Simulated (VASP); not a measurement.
# Ba2CuTeO6 in VASP: single point with PBE

Aim: the single point of Ba2CuTeO6 with PBE.

All numbers are computed with VASP 6.6.1; they aren't measurements. Logs are shortened: lines on timing, memory, paths and dates and some standing lists are left out, and cuts for length are marked.

## Step 1: The cell of the first run

The cell holds a slab with vacuum, 10 atoms: a = 5.709 Å, b = 5.950 Å, c = 15.451 Å, α = 90.00°, β = 90.00°, γ = 62.99°.

## Step 2: Single point, PBE

Contents of POSCAR:

```
Ba2CuTeO6
1.0
   -5.7088650000      0.0000000000      0.0000000000
   -2.7024530000      5.3007430000      0.0000000000
    0.0000000000      0.0000000000    -15.4505670000
Cu O Te Ba
1 6 1 2
Direct
    0.2492650000      0.3508750000      0.7419270000
    0.7823960000      0.8054530000      0.9633980000
    0.9416080000      0.4931880000      0.8078620000
    0.4560270000      0.4970110000      0.8162790000
    0.3100840000      0.8155810000      0.9650860000
    0.7395140000      0.3704110000      0.9517530000
    0.4646740000      0.9510810000      0.8174900000
    0.6108390000      0.6275550000      0.8832310000
    0.2863210000      0.2846760000      0.9561700000
    0.9455260000      0.9916010000      0.8108460000
```

Contents of INCAR.step1:

```
PREC = Accurate ; ENCUT = 520
EDIFF = 1E-7 ; ISMEAR = 0
SIGMA = 0.0358 ; LREAL = F
LASPH = T ; NELM = 100
ALGO = Fast ; ISIF = 2
LWAVE = F ; LCHARG = T
LMAXMIX = 4 ; GGA = PE
NBANDS = 48
```

Contents of KPOINTS.step1:

```
Automatic mesh
0
Gamma
  4 4 1
  0 0.5 0
```

Contents of INCAR.step2:

```
PREC = Accurate ; ENCUT = 520
EDIFF = 1E-7 ; ISMEAR = 0
SIGMA = 0.0358 ; LREAL = F
LASPH = T ; NELM = 100
ALGO = Fast ; ISIF = 2
LWAVE = F ; LCHARG = F
LMAXMIX = 4 ; GGA = PE
LORBIT = 11 ; NBANDS = 48
NEDOS = 1001 ; ICHARG = 11
```

Contents of KPOINTS.step2:

```
regular mesh
0
Gamma
  6 6 1
```

Potentials or basis: VASP PAW PBE potentials, release 64 (Cu, O, Te, Ba_sv).

Command:

```bash
$ cat potpaw_PBE.64/Cu/POTCAR potpaw_PBE.64/O/POTCAR potpaw_PBE.64/Te/POTCAR potpaw_PBE.64/Ba_sv/POTCAR > POTCAR
$ cp INCAR.step1 INCAR
$ cp KPOINTS.step1 KPOINTS
$ mpirun -np 1 vasp_std > vasp.out
$ cp INCAR.step2 INCAR
$ cp KPOINTS.step2 KPOINTS
$ mpirun -np 1 vasp_std > vasp.out
```

OUTCAR:

```text
PREC = Accurate
   ENCUT = 520
   EDIFF = 1E-7
   ISMEAR = 0
   LREAL = F
   LASPH = T
   NELM = 100
   ISIF = 2
   GGA = PE
   LORBIT = 11
   ICHARG = 11

 ion  position               nearest neighbor table
   1  0.249  0.351  0.742-   3 1.87   4 2.10   9 3.33  10 3.48  10 3.56  10 3.71
   2  0.782  0.805  0.963-   8 2.13  10 2.93   9 2.97   9 3.13
   3  0.942  0.493  0.808-   1 1.87   8 2.05   9 2.91  10 2.97  10 2.98
   4  0.456  0.497  0.816-   8 1.75   1 2.10   9 2.88  10 3.04  10 3.06
   5  0.310  0.816  0.965-   8 2.01   9 2.74  10 3.02   9 3.23
   6  0.740  0.370  0.952-   8 1.73   9 2.86   9 2.93  10 2.97
   7  0.465  0.951  0.817-   8 1.99   9 2.78  10 2.86  10 2.86
   8  0.611  0.628  0.883-   6 1.73   4 1.75   7 1.99   5 2.01   3 2.05   2 2.13   9 3.51  10 3.56
                            10 3.59   9 3.63  10 3.65   9 3.66
   9  0.286  0.285  0.956-   5 2.74   7 2.78   6 2.86   4 2.88   3 2.91   6 2.93   2 2.97   2 3.13
                             5 3.23   1 3.33   8 3.51   8 3.63   8 3.66  10 3.87  10 4.04  10 4.37
  10  0.946  0.992  0.811-   7 2.86   7 2.86   2 2.93   6 2.97   3 2.97   3 2.98   5 3.02   4 3.04
                             4 3.06   1 3.48   8 3.56   1 3.56   8 3.59   8 3.65   1 3.71   9 3.87

  LATTYP: Found a simple monoclinic cell.
 ALAT       =     5.7088650000
 B/A-ratio  =     2.7064165994
 C/A-ratio  =     1.0422185062
 COS(beta)  =    -0.4542025791

  Lattice vectors:

 A1 = (  -5.7088650000,   0.0000000000,   0.0000000000)
 A2 = (   0.0000000000,   0.0000000000, -15.4505670000)
 A3 = (   2.7024530000,  -5.3007430000,   0.0000000000)

Analysis of symmetry for initial positions (statically):
=====================================================================
 Subroutine PRICEL returns:
 Original cell was already a primitive cell.

 Routine SETGRP: Setting up the symmetry group for a
 simple monoclinic supercell.

 Subroutine GETGRP returns: Found  1 space group operations
 (whereof  1 operations were pure point group operations)
 out of a pool of  4 trial point group operations.

The static configuration has the point symmetry C_1 .

Analysis of symmetry for dynamics (positions and initial velocities):
=====================================================================
 Subroutine PRICEL returns:
 Original cell was already a primitive cell.

 Routine SETGRP: Setting up the symmetry group for a
 simple monoclinic supercell.

 Subroutine GETGRP returns: Found  1 space group operations
 (whereof  1 operations were pure point group operations)
 out of a pool of  4 trial point group operations.

The dynamic configuration has the point symmetry C_1 .

 Subroutine INISYM returns: Found  1 space group operations
 (whereof  1 operations are pure point group operations),
 and found     1 'primitive' translations

----------------------------------------------------------------------------------------

                                     Primitive cell

  volume of cell :     467.5531

  direct lattice vectors                    reciprocal lattice vectors
    -5.708865000  0.000000000  0.000000000    -0.175166167 -0.089304147  0.000000000
    -2.702453000  5.300743000  0.000000000     0.000000000  0.188652798  0.000000000
     0.000000000  0.000000000-15.450567000     0.000000000  0.000000000 -0.064722544

  length of vectors
     5.708865000  5.949884753 15.450567000     0.196617438  0.188652798  0.064722544

  position of ions in fractional coordinates (direct lattice)
     0.249265000  0.350875000  0.741927000
     0.782396000  0.805453000  0.963398000
     0.941608000  0.493188000  0.807862000
     0.456027000  0.497011000  0.816279000
     0.310084000  0.815581000  0.965086000
     0.739514000  0.370411000  0.951753000
     0.464674000  0.951081000  0.817490000
     0.610839000  0.627555000  0.883231000
     0.286321000  0.284676000  0.956170000
     0.945526000  0.991601000  0.810846000

  ion indices of the primitive-cell ions
   primitive index   ion index
[... 24 lines left out ...]
     0.000000000  0.000000000 -0.064722544     0.000000000  0.000000000  1.000000000

  Length of vectors
     0.032769573  0.031442133  0.064722544

  Shift w.r.t. Gamma in fractional coordinates (k-lattice)
     0.000000000  0.000000000  0.000000000

 Subroutine IBZKPT returns following result:
 ===========================================

 Found     20 irreducible k-points:

 Following reciprocal coordinates:
            Coordinates               Weight
  0.000000  0.000000  0.000000      1.000000
  0.166667  0.000000  0.000000      2.000000
  0.333333 -0.000000  0.000000      2.000000
  0.500000 -0.000000  0.000000      1.000000
  0.000000  0.166667  0.000000      2.000000
  0.166667  0.166667  0.000000      2.000000
[... 12 lines left out ...]
  0.333333  0.500000  0.000000      2.000000
  0.500000  0.500000  0.000000      1.000000
   k-points           NKPTS =     20   k-points in BZ     NKDIM =     20   number of bands    NBANDS=     48
   number of dos      NEDOS =   1001   number of ions     NIONS =     10
   total plane-waves  NPLWV = 241920
   dimension x,y,z NGX =    42 NGY =   48 NGZ =  120
   dimension x,y,z NGXF=    84 NGYF=   96 NGZF=  240
   ions per type =               1   6   1   2
   NGX,Y,Z   is equivalent  to a cutoff of  12.23, 13.41, 12.91 a.u.
   NGXF,Y,Z  is equivalent  to a cutoff of  24.46, 26.82, 25.82 a.u.
 SYSTEM =  unknown system
   PREC   = accura    normal or accurate (medium, high low for compatibility)
   ISTART =      0    job   : 0-new  1-cont  2-samecut
   ICHARG =     11    charge: 1-file 2-atom 10-const
   ISPIN  =      1    spin polarized calculation?
   LNONCOLLINEAR =      F non collinear calculations
   LSORBIT =      F    spin-orbit coupling
   LASPH  =      T    aspherical Exc in radial PAW
   ENCUT  =  520.0 eV  38.22 Ry    6.18 a.u.  10.61 11.06 28.73*2*pi/ulx,y,z
   NELM   =    100;   NELMIN=  2; NELMDL=  0     # of ELM steps
   EDIFF  = 0.1E-06   stopping-criterion for ELM
   LREAL  =      F    real-space projection
   EDIFFG = 0.1E-05   stopping-criterion for IOM
   NSW    =      0    number of steps for IOM
   IBRION =     -1    ionic relax: 0-MD 1-quasi-New 2-CG
   NFREE  =      0    steps in history (QN), initial steepest desc. (CG)
   ISIF   =      2    stress and relaxation
   ISYM   =      2    0-nonsym 1-usesym 2-fastsym
   POTIM  = 0.5000    time-step for ionic-motion
   TEBEG  =    0.0;   TEEND  =   0.0 temperature during run
   PSTRESS=    0.0 pullay stress
   NELECT =      73.0000    total number of electrons
   NUPDOWN=      -1.0000    fix difference up-down
   EMIN   =  10.00;   EMAX   =-10.00  energy-range for DOS
   EFERMI =   0.00;   METHOD = LEGACY
   ISMEAR =     0;   SIGMA  =   0.04  broadening in eV -4-tet -1-fermi 0-gaus
   EFERMI_NEDOS =   21; number of points for ismear=-14 and -15
   IALGO  =     68    algorithm
   IMIX   =      4    mixing-type and parameters
     AMIX     =   0.40;   BMIX     =  1.00
     AMIX_MAG =   1.60;   BMIX_MAG =  1.00
  volume/ion in A,a.u.               =      46.76       315.52
  Fermi-wavevector in a.u.,A,eV,Ry     =   0.881533  1.665857 10.573104  0.777101
  Thomas-Fermi vector in A             =   2.002043
   LORBIT       =     11    0 simple, 1 ext, 2 COOP (PROOUT), +10 PAW based schemes
   GGA     = PE    functional components
   LHFCALC =     F    Hartree Fock is set to
   AEXX    =    0.0000 exact exchange contribution
   IVDW    =     0    specifies the selected vdW correction
   LEPSILON=     F    determine dielectric tensor
   LRPA    =     F    only Hartree local field effects (RPA)
 non-spin polarized calculation
 RMM-DIIS sequential band-by-band and
 Gauss-broadening in eV      SIGMA  =   0.04
  energy-cutoff  :      520.00
  volume of cell :      467.55
 maximum number of plane-waves:     12619

 number of electron      72.9999987 magnetization

 Free energy of the ion-electron system (eV)
  ---------------------------------------------------
  ext. energy  EPLUGINS =         0.00000000
  ---------------------------------------------------
  free energy    TOTEN  =       -52.71608221 eV

  energy without entropy =      -52.71530548  energy(sigma->0) =      -52.71569384

 E-fermi :  -2.1067     XC(G=0):  -4.1742

 val. band max:       -2.1495619511   @ k =   0.0000   0.0000   0.0000
 cond. band min:      -2.0500695848   @ k =   0.1667   0.5000   0.0000
 fundamental gap:      0.0994923664
 Fermi energy:        -2.1067241814

 k-point     1 :       0.0000    0.0000    0.0000
  band No.  band energies     occupation
      1     -28.4694      2.00000
      2     -27.7883      2.00000
      3     -22.0798      2.00000
      4     -19.7977      2.00000
      5     -19.4115      2.00000
      6     -19.1172      2.00000
[... 1009 lines left out ...]
     47       4.2420      0.00000
     48       4.3343      0.00000

------------------------ aborting loop because EDIFF is reached ----------------------------------------

  FORCE on cell =-STRESS in cart. coord.  units (eV):
  Direction    XX          YY          ZZ          XY          YZ          ZX
  --------------------------------------------------------------------------------------
  -------------------------------------------------------------------------------------
  Total        9.1114682     11.6966694      9.4893676     -2.2601756      3.7324055      3.9645934
  in kB       31.2225238     40.0813049     32.5174822     -7.7450070     12.7899385     13.5855833
  external PRESSURE =      34.6071036 kB  Pullay stress =       0.0000000 kB

 VOLUME and BASIS-vectors are now :
 -----------------------------------------------------------------------------
  energy-cutoff  :      520.00
  volume of cell :      467.55
      direct lattice vectors                 reciprocal lattice vectors
    -5.708865000  0.000000000  0.000000000    -0.175166167 -0.089304147  0.000000000
    -2.702453000  5.300743000  0.000000000     0.000000000  0.188652798  0.000000000
     0.000000000  0.000000000-15.450567000     0.000000000  0.000000000 -0.064722544

 POSITION                                       TOTAL-FORCE (eV/Angst)
 -----------------------------------------------------------------------------------
     -2.37124      1.85990    -11.46319        -0.477919     -0.242412     -0.863458
     -6.64329      4.26950    -14.88505         0.671653     -0.416782      1.252319
     -6.70833      2.61426    -12.48193         0.369396     -0.035357     -0.077409
     -3.94655      2.63453    -12.61197         4.492916     -2.441710      4.071739
     -3.97430      4.32319    -14.91113         0.071001     -0.282045      0.785822
     -5.22280      1.96345    -14.70512        -0.464582     -5.792273     -3.114609
     -5.22301      5.04144    -12.63068        -0.069050      0.805094      0.963444
     -5.18314      3.32651    -13.64642        -4.853182      8.622724     -1.305220
     -2.40389      1.50899    -14.77337        -0.023805      0.096260     -0.858013
     -8.07764      5.25622    -12.52803         0.283573     -0.313499     -0.854615
 -----------------------------------------------------------------------------------
    total drift:                               -0.031245      0.081491      0.100520

  FREE ENERGIE OF THE ION-ELECTRON SYSTEM (eV)
  ---------------------------------------------------
  free  energy   TOTEN  =       -52.7160822081 eV

  energy  without entropy=      -52.7153054774  energy(sigma->0) =      -52.71569384

 total charge

# of ion       s       p       d       tot
------------------------------------------
    1        0.281   0.215   9.388   9.884
    2        1.590   3.206   0.000   4.797
    3        1.560   3.439   0.000   5.000
    4        1.572   3.546   0.000   5.118
    5        1.587   3.254   0.000   4.842
    6        1.587   3.535   0.000   5.122
    7        1.572   3.422   0.000   4.994
    8        1.224   1.675   0.569   3.467
    9        1.998   5.625   0.240   7.863
   10        2.000   5.613   0.241   7.854
--------------------------------------------------
tot         14.971  33.532  10.437  58.939
```

Run time: 22 min. Hardware: 1 thread of Intel Xeon 6975P-C (Granite Rapids), shared host; peak memory 0.77 GiB.

What came out:

| Quantity | Value |
| --- | --- |
| Valence electrons inside the program's atomic spheres | Cu 9.88; O 4.80, 5.00, 5.12, 4.84, 4.99 (each value once); Te 3.47; Ba 7.86, 7.85 |

Caveat: spin-orbit coupling is left out, which moves the levels of the heavy elements; an odd number of electrons without spin polarisation forces a metal; a magnetic or distorted state may lie lower; semilocal functionals often make such compounds metallic where correlation or magnetic order opens a gap, which also shifts bond lengths.
